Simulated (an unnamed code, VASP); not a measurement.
# Two plane-wave programs on CaCoC6N6

INCAR

```
SYSTEM = CaCoC6N6
PREC = Accurate
ENCUT = 520
EDIFF = 1E-6
ISMEAR = 0
SIGMA = 0.1
LREAL = .FALSE.
LASPH = .TRUE.
NELM = 150
ALGO = Normal
ISIF = 2
LWAVE = .FALSE.
LCHARG = .FALSE.
ISPIN = 2
MAGMOM = 0 3 0 0 0 0 0 0 0 0 0 0 0 0
LORBIT = 11
LMAXMIX = 4
GGA = PE
NBANDS = 54
```

Contents of KPOINTS:

```
regular mesh
0
G
  4 4 4
  0 0 0
```

File POSCAR:

```
CaCoC6N6
1.0
    0.0000000000      5.2970000000      5.2970000000
    5.2970000000      0.0000000000      5.2970000000
    5.2970000000      5.2970000000      0.0000000000
Ca Co C N
1 1 6 6
Direct
    0.5000000000      0.5000000000      0.5000000000
    0.0000000000      0.0000000000      0.0000000000
    0.8190485200      0.1809514800      0.1809514800
    0.1809514800      0.8190485200      0.1809514800
    0.1809514800      0.1809514800      0.8190485200
    0.1809514800      0.8190485200      0.8190485200
    0.8190485200      0.1809514800      0.8190485200
    0.8190485200      0.8190485200      0.1809514800
    0.7086086500      0.2913913500      0.2913913500
    0.2913913500      0.7086086500      0.2913913500
    0.2913913500      0.2913913500      0.7086086500
    0.2913913500      0.7086086500      0.7086086500
    0.7086086500      0.2913913500      0.7086086500
    0.7086086500      0.7086086500      0.2913913500
```

Input for the unnamed code:

```yaml
crystal:
  lattice:
    - [0.0, 5.297, 5.297]
    - [5.297, 0.0, 5.297]
    - [5.297, 5.297, 0.0]
  atoms:
    - { symbol: Ca, position: [0.5, 0.5, 0.5] }
    - { symbol: Co, position: [0.0, 0.0, 0.0], spin: 3.0 }
    - { symbol: C, position: [0.81904852, 0.18095148, 0.18095148] }
    - { symbol: C, position: [0.18095148, 0.81904852, 0.18095148] }
    - { symbol: C, position: [0.18095148, 0.18095148, 0.81904852] }
    - { symbol: C, position: [0.18095148, 0.81904852, 0.81904852] }
    - { symbol: C, position: [0.81904852, 0.18095148, 0.81904852] }
    - { symbol: C, position: [0.81904852, 0.81904852, 0.18095148] }
    - { symbol: "N", position: [0.70860865, 0.29139135, 0.29139135] }
    - { symbol: "N", position: [0.29139135, 0.70860865, 0.29139135] }
    - { symbol: "N", position: [0.29139135, 0.29139135, 0.70860865] }
    - { symbol: "N", position: [0.29139135, 0.70860865, 0.70860865] }
    - { symbol: "N", position: [0.70860865, 0.29139135, 0.70860865] }
    - { symbol: "N", position: [0.70860865, 0.70860865, 0.29139135] }
basis:
  ecutwfc: 420
kpoints:
  mp_grid: { grid: [4, 4, 4] }
hamiltonian:
  xc: pbe
scf:
  occupations: { method: gaussian, width: 0.1 }
  lower_state_search: "off"
output:
  forces: true
  stress: true
  eigenvalues: true
  populations: true
magnetization:
  spin_polarized: true
```

Alike in both runs: task single point; functional PBE; k mesh 4 × 4 × 4; occupations gaussian, width 0.1 eV; collinear spin.

|  | VASP | unnamed code |
| --- | --- | --- |
| version | VASP 6.6.1 | unnamed code |
| potentials or method | VASP PAW PBE potentials, release 64 (Ca_sv, Co, C, N) | scalar-relativistic, plane waves, PAW |
| plane-wave cutoff (eV) | 520 | 420 |
| valence electrons in the cell | 73 | 81 |

|  | VASP | unnamed code | unnamed code less VASP |
| --- | --- | --- | --- |
| gap on the k mesh at the Fermi level (eV) | none | none | - |
| pressure (GPa) | 3.6 | 3.2 | -0.46 |
| rms of the force components (eV/Å) | 0.730 | 0.823 | +0.0931 |
| net moment per atom (μB) | 0.07 | 0.07 | 0.000 |
| size of the moment on the site where the two differ most (μB) | 0.72 | 0.68 | -0.040 |

Site moments also hang on the region over which each program counts them. Atom by atom the forces differ by 0.211 eV/Å (rms over components). A gap of «none» marks a metal or a gap that the smearing closes. VASP's potentials hold 73 valence electrons a cell and the unnamed code's 81, so a difference there can come from the potentials and not from the codes.

Noted on VASP's run: the standard files for N, O and F lose accuracy on very short bonds.

Cost of the runs:

- unnamed code: 23 s of wall time on 1 thread of an Intel Xeon Platinum 8488C (Sapphire Rapids), started by `dft run input.yaml --threads 1 --pin off --max-ram 2560MiB --backend cpu --events-out ev --progress --plain --runs-dir out`.

Each run was timed once on a host shared with other jobs, which can slow it. A time includes anything else that the run computed. The unnamed code was a development build. These times show the scale of the cost.
